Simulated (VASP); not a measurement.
Runs of VASP 6.6.1 on C. The structure is that of space group Fd-3m (No. 227), or close to it. The cells are those of the table. 

```tsv
cell	gap on the mesh (eV)	pressure (GPa)
a = 2.527, b = 2.527, c = 2.543 Å, angles 59.8, 59.8, 60.4°, 2 atoms	4.93	-12.7
a = 2.558, b = 2.558, c = 2.618 Å, angles 59.2, 59.2, 61.6°, 2 atoms	3.92	-32.7
a = 2.538, b = 2.538, c = 2.568 Å, angles 59.6, 59.6, 60.8°, 2 atoms	(b)	-19.9
a = 2.548, b = 2.548, c = 2.593 Å, angles 59.4, 59.4, 61.2°, 2 atoms	(c)	(a)
```

Alike in all rows: task single point; level HSE06; potentials or basis VASP PAW PBE potentials, release 64 (C); no spin polarisation; k mesh 8 × 8 × 8; cutoff (eV) 520; smearing gaussian 0.01 eV.

Task: Estimate the missing entries.

Result: (a) -26.6; (b) 4.58; (c) 4.24.

Caveats: the PAW data sets were made with another functional, which shifts forces and pressure a little; the stress differs along the axes, from -17 to -5 GPa (at least some runs); the stress differs along the axes, from -46 to -5 GPa (at least some runs); the stress differs along the axes, from -27 to -5 GPa (at least some runs); the stress differs along the axes, from -37 to -5 GPa (at least some runs).

A k mesh can miss the band edges.

Cost: 4 timed runs behind this (HSE06 single point; inputs of 2 atoms) needed 13 to 16 min of wall time each, on one MPI rank of AMD EPYC 9R45 (Zen 5). Launch command: `mpirun -np 1 vasp_std > vasp.out`. The hosts were shared with other jobs, which can slow a run.
